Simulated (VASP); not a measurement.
# Cu (I4/mmm) in VASP: single point with PBEsol

Aim: the single point of Cu with PBEsol.

Everything below comes from runs of VASP 6.6.1. Logs are shortened: lines on timing, memory, paths and dates and some standing lists are left out, and cuts for length are marked.

### 1 The cell of the first run

Symmetry: I4/mmm, No. 139, tetragonal system. The conventional cell has a = 2.761 Å, b = 2.761 Å, c = 3.760 Å, α = 90.00°, β = 90.00°, γ = 90.00°. Within 3.6 Å of Cu (site symmetry 4/mmm) lie 12 Cu at 2.71 to 2.76 Å.

### 2 Single point, PBEsol (strain +0.080 along x and y, +0.040 along z)

INCAR

```
ALGO = Normal
EDIFF = 1E-6
ENCUT = 820
GGA = PS
GGA_COMPAT = False
ISIF = 2
ISMEAR = 0
LASPH = True
LCHARG = False
LREAL = False
LWAVE = False
NBANDS = 16
NELM = 120
PREC = Accurate
SIGMA = 0.15
```

KPOINTS

```
k-points
0
Gamma
  22 22 22
```

POSCAR

```
Cu
1.0
    0.0000000000      1.9521000000      1.8798000000
    1.9521000000      0.0000000000      1.8798000000
    1.9521000000      1.9521000000      0.0000000000
Cu
1
Direct
    0.0000000000      0.0000000000      0.0000000000
```

Potentials or basis: VASP PAW PBE potentials, release 64 (Cu_sv_GW).

Command:

```
> cat potpaw_PBE.64/Cu_sv_GW/POTCAR > POTCAR
> mpirun -np 1 vasp_std > vasp.out
```

OUTCAR:

```text
EDIFF = 1E-6
   ENCUT = 820
   GGA = PS
   ISIF = 2
   ISMEAR = 0
   LASPH = True
   LREAL = False
   NELM = 120
   PREC = Accurate

 ion  position               nearest neighbor table
   1  0.000  0.000  0.000-

  LATTYP: Found a body centered tetragonal cell.
 ALAT       =     2.7606862951
 C/A-ratio  =     1.3618352823

  Lattice vectors:

 A1 = (   0.0000000000,  -1.9521000000,  -1.8798000000)
 A2 = (   0.0000000000,   1.9521000000,  -1.8798000000)
 A3 = (   1.9521000000,   0.0000000000,   1.8798000000)

Analysis of symmetry for initial positions (statically):
=====================================================================
 Subroutine PRICEL returns:
 Original cell was already a primitive cell.

 Routine SETGRP: Setting up the symmetry group for a
 body centered tetragonal supercell.

 Subroutine GETGRP returns: Found 16 space group operations
 (whereof 16 operations were pure point group operations)
 out of a pool of 16 trial point group operations.

The static configuration has the point symmetry D_4h.

Analysis of symmetry for dynamics (positions and initial velocities):
=====================================================================
 Subroutine PRICEL returns:
 Original cell was already a primitive cell.

 Routine SETGRP: Setting up the symmetry group for a
 body centered tetragonal supercell.

 Subroutine GETGRP returns: Found 16 space group operations
 (whereof 16 operations were pure point group operations)
 out of a pool of 16 trial point group operations.

The dynamic configuration has the point symmetry D_4h.

 Subroutine INISYM returns: Found 16 space group operations
 (whereof 16 operations are pure point group operations),
 and found     1 'primitive' translations

----------------------------------------------------------------------------------------

                                     Primitive cell

  volume of cell :      14.3267

  direct lattice vectors                    reciprocal lattice vectors
     0.000000000  1.952100000  1.879800000    -0.256134419  0.256134419  0.265985743
     1.952100000  0.000000000  1.879800000     0.256134419 -0.256134419  0.265985743
     1.952100000  1.952100000  0.000000000     0.256134419  0.256134419 -0.265985743

  length of vectors
     2.710044732  2.710044732  2.760686295     0.449397482  0.449397482  0.449397482

  position of ions in fractional coordinates (direct lattice)
     0.000000000  0.000000000  0.000000000

  ion indices of the primitive-cell ions
   primitive index   ion index
[... 65 lines left out ...]
   ISTART =      0    job   : 0-new  1-cont  2-samecut
   ICHARG =      2    charge: 1-file 2-atom 10-const
   ISPIN  =      1    spin polarized calculation?
   LNONCOLLINEAR =      F non collinear calculations
   LSORBIT =      F    spin-orbit coupling
   LASPH  =      T    aspherical Exc in radial PAW
   ENCUT  =  820.0 eV  60.27 Ry    7.76 a.u.   6.33  6.33  6.45*2*pi/ulx,y,z
   NELM   =    120;   NELMIN=  2; NELMDL= -5     # of ELM steps
   EDIFF  = 0.1E-05   stopping-criterion for ELM
   LREAL  =      F    real-space projection
[... 7 lines left out ...]
   TEBEG  =    0.0;   TEEND  =   0.0 temperature during run
   PSTRESS=    0.0 pullay stress
   NELECT =      19.0000    total number of electrons
   NUPDOWN=      -1.0000    fix difference up-down
   EMIN   =  10.00;   EMAX   =-10.00  energy-range for DOS
   EFERMI =   0.00;   METHOD = LEGACY
   ISMEAR =     0;   SIGMA  =   0.15  broadening in eV -4-tet -1-fermi 0-gaus
   EFERMI_NEDOS =   21; number of points for ismear=-14 and -15
   IALGO  =     38    algorithm
   IMIX   =      4    mixing-type and parameters
     AMIX     =   0.40;   BMIX     =  1.00
     AMIX_MAG =   1.60;   BMIX_MAG =  1.00
  volume/ion in A,a.u.               =      14.33        96.68
  Fermi-wavevector in a.u.,A,eV,Ry     =   1.798639  3.398936 44.016259  3.235104
  Thomas-Fermi vector in A             =   2.859736
   LORBIT       =      0    0 simple, 1 ext, 2 COOP (PROOUT), +10 PAW based schemes
   GGA     = PS    functional components
   LHFCALC =     F    Hartree Fock is set to
   AEXX    =    0.0000 exact exchange contribution
   IVDW    =     0    specifies the selected vdW correction
   LEPSILON=     F    determine dielectric tensor
   LRPA    =     F    only Hartree local field effects (RPA)
 non-spin polarized calculation
 Gauss-broadening in eV      SIGMA  =   0.15
  energy-cutoff  :      820.00
  volume of cell :       14.33
 maximum number of plane-waves:       781
 NGX is ok and might be reduce to    28

 number of electron      19.0000007 magnetization

 Free energy of the ion-electron system (eV)
  ---------------------------------------------------
  ext. energy  EPLUGINS =         0.00000000
  ---------------------------------------------------
  free energy    TOTEN  =        -4.12713780 eV

  energy without entropy =       -4.12391414  energy(sigma->0) =       -4.12552597

 E-fermi :   5.2395     XC(G=0): -12.3535

 val. band max:        5.2381186562   @ k =   0.5000   0.2273   0.0909
 cond. band min:       5.2439662352   @ k =   0.4545   0.3636   0.0455
 fundamental gap:      0.0058475790
 Fermi energy:         5.2395341847

 k-point     1 :       0.0000    0.0000    0.0000
  band No.  band energies     occupation
      1    -106.5786      2.00000
      2     -64.0795      2.00000
      3     -64.0795      2.00000
      4     -64.0790      2.00000
      5      -2.8062      2.00000
      6       2.7293      2.00000
[... 433 lines left out ...]
      3     -64.0892      2.00000
      4     -64.0865      2.00000
      5       1.1387      2.00000
      6       2.7053      2.00000
[... 8 lines left out ...]
     15      27.5416      0.00000
     16      28.9135      0.00000

 [... further k-points ...]

------------------------ aborting loop because EDIFF is reached ----------------------------------------

  FORCE on cell =-STRESS in cart. coord.  units (eV):
  Direction    XX          YY          ZZ          XY          YZ          ZX
  --------------------------------------------------------------------------------------
  -------------------------------------------------------------------------------------
  Total       -1.9840696     -1.9840696     -1.8817351      0.0000000     -0.0000000      0.0000000
  in kB     -221.8818256   -221.8818256   -210.4375834      0.0000000     -0.0000000      0.0000000
  external PRESSURE =    -218.0670782 kB  Pullay stress =       0.0000000 kB

 VOLUME and BASIS-vectors are now :
 -----------------------------------------------------------------------------
  energy-cutoff  :      820.00
  volume of cell :       14.33
      direct lattice vectors                 reciprocal lattice vectors
     0.000000000  1.952100000  1.879800000    -0.256134419  0.256134419  0.265985743
     1.952100000  0.000000000  1.879800000     0.256134419 -0.256134419  0.265985743
     1.952100000  1.952100000  0.000000000     0.256134419  0.256134419 -0.265985743

 POSITION                                       TOTAL-FORCE (eV/Angst)
 -----------------------------------------------------------------------------------
      0.00000      0.00000      0.00000         0.000000      0.000000      0.000000
 -----------------------------------------------------------------------------------
    total drift:                               -0.000000     -0.000000     -0.000000

  FREE ENERGIE OF THE ION-ELECTRON SYSTEM (eV)
  ---------------------------------------------------
  free  energy   TOTEN  =        -4.1271378044 eV

  energy  without entropy=       -4.1239141412  energy(sigma->0) =       -4.12552597
```

OSZICAR:

```text
N       E                     dE             d eps       ncg     rms          rms(c)
DAV:   1     0.252969836194E+03    0.25297E+03   -0.15007E+04 34904   0.466E+03
DAV:   2     0.659605423160E+01   -0.24637E+03   -0.23419E+03 40272   0.953E+02
DAV:   3    -0.486508753854E+01   -0.11461E+02   -0.11433E+02 37128   0.195E+02
DAV:   4    -0.504506047390E+01   -0.17997E+00   -0.17995E+00 36168   0.173E+01
DAV:   5    -0.505853372944E+01   -0.13473E-01   -0.13473E-01 40504   0.547E+00    0.824E+00
DAV:   6    -0.504833384380E+01    0.10200E-01   -0.77563E+00 40152   0.216E+02    0.708E+00
DAV:   7    -0.413529057104E+01    0.91304E+00   -0.27788E+00 32456   0.123E+02    0.115E+00
DAV:   8    -0.412891256333E+01    0.63780E-02   -0.47638E-02 39464   0.745E+00    0.422E-01
DAV:   9    -0.412736635957E+01    0.15462E-02   -0.61087E-03 43288   0.558E+00    0.125E-01
DAV:  10    -0.412713765634E+01    0.22870E-03   -0.40892E-04 42624   0.143E+00    0.604E-03
DAV:  11    -0.412713780438E+01   -0.14804E-06   -0.45200E-06 36200   0.645E-02
   1 F= -.41271378E+01 E0= -.41255260E+01  d E =-.322366E-02
```

Wall time 5.1 min (1 thread of Intel Xeon Platinum 8259CL at 2.50GHz (Skylake/Cascade Lake), shared host); peak memory 0.55 GiB.

Results:

```yaml
Free_energy: -4.1271 eV
Pressure: -21.8 GPa
Band_gap_on_the_k_mesh: zero (an odd number of electrons rules out a gap without spin polarisation)
```

Caveat: the cell differs from its parent crystal (strain +0.080 along x and y, +0.040 along z); the cell stands under tension; the PAW data sets were made with another functional, which shifts forces and pressure a little.
